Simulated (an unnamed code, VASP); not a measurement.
## One calculation of Zn2Co, two programs

```
Zn Co
1.0
     0.00000    2.78360    2.78360
     2.78360    0.00000    2.78360
     2.78360    2.78360    0.00000
Zn Co
2 1
Direct
  0.25000 0.25000 0.25000
  0.75000 0.75000 0.75000
  0.00000 0.00000 0.00000
```

Alike in both runs: functional r2SCAN; k mesh 6 × 6 × 6; occupations gaussian, width 0.1 eV; no spin polarisation.

The unnamed code relaxed the structure, and its values are those at the end. VASP's run is a single point on that final structure, the one shown.

|  | VASP | unnamed code |
| --- | --- | --- |
| version | VASP 6.6.1 | unnamed code |
| potentials or method | VASP PAW PBE potentials, release 64 (Zn, Co) | scalar-relativistic, plane waves, PAW |
| plane-wave cutoff (eV) | 520 | 500 |
| valence electrons in the cell | 33 | 41 |

|  | VASP | unnamed code | unnamed code less VASP |
| --- | --- | --- | --- |
| gap on the k mesh at the Fermi level (eV) | none | none | - |
| pressure (GPa) | 0.7 | 0.0 | -0.65 |

VASP's potentials were made for PBE, not for r2SCAN. A gap of «none» marks a metal or a gap that the smearing closes. VASP's potentials hold 33 valence electrons a cell and the unnamed code's 41, so a difference there can come from the potentials and not from the codes.

Run times:

- unnamed code: 21 s of wall time on 1 thread of an Arm Neoverse V1, started by `dft run input.yaml --threads 1 --pin off --max-ram 2560MiB --backend cpu --events-out ev --progress --plain --runs-dir out`.

Each time is that of a single run on a shared host, so it is rough. The unnamed code's time covers its whole relaxation, of 5 steps. The unnamed code was a development build.
